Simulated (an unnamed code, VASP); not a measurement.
# Two plane-wave programs on BN

```
B N
1.0
     2.76207    0.00000    0.00000
    -1.38104    2.15498    0.00000
     0.00000    0.00000    6.49527
B N
2 2
Direct
  0.33333 0.66667 0.25000
  0.66667 0.33333 0.75000
  0.33333 0.66667 0.75000
  0.66667 0.33333 0.25000
```

Change from the starting cell: normal strain along x +0.1100, normal strain along z +0.0000.

Alike in both runs: task relaxation of the atoms; functional LDA; k mesh 12 × 12 × 4; occupations gaussian, width 0.05 eV; no spin polarisation.

|  | VASP | unnamed code |
| --- | --- | --- |
| version | VASP 6.6.1 | unnamed code |
| potentials or method | VASP PAW LDA potentials, release 64 (B, N), cutoff 520 eV | scalar-relativistic, plane waves, PAW |
| valence electrons in the cell | 16 | 16 |

```tsv
	VASP	unnamed code	unnamed code less VASP
gap on the k mesh at the Fermi level, each at its own relaxed structure (eV)	3.50	3.53	+0.029
```

LDA's correlation is that of Perdew and Zunger in VASP and of Perdew and Wang (1992) in the unnamed code. The unnamed code's warnings: stress scf threshold loose.

Cost of the runs:

|  | VASP | unnamed code |
| --- | --- | --- |
| wall time | not given | 11 s |
| run on | 1 core | 1 thread |
| processor | AMD EPYC 7R43 (Zen 3) | Intel Xeon 6975P-C (Granite Rapids) |
| launch command | `mpirun -np 1 vasp_std > vasp.out` | `dft run input.yaml --threads 1 --pin off --max-ram 2048MiB --backend cpu --events-out ev --progress --plain --runs-dir out` |

Each time is that of a single run on a host shared with other jobs, which can slow it. The unnamed code's time covers its whole relaxation, of 5 steps. The unnamed code was a development build. These times show the scale of the cost.
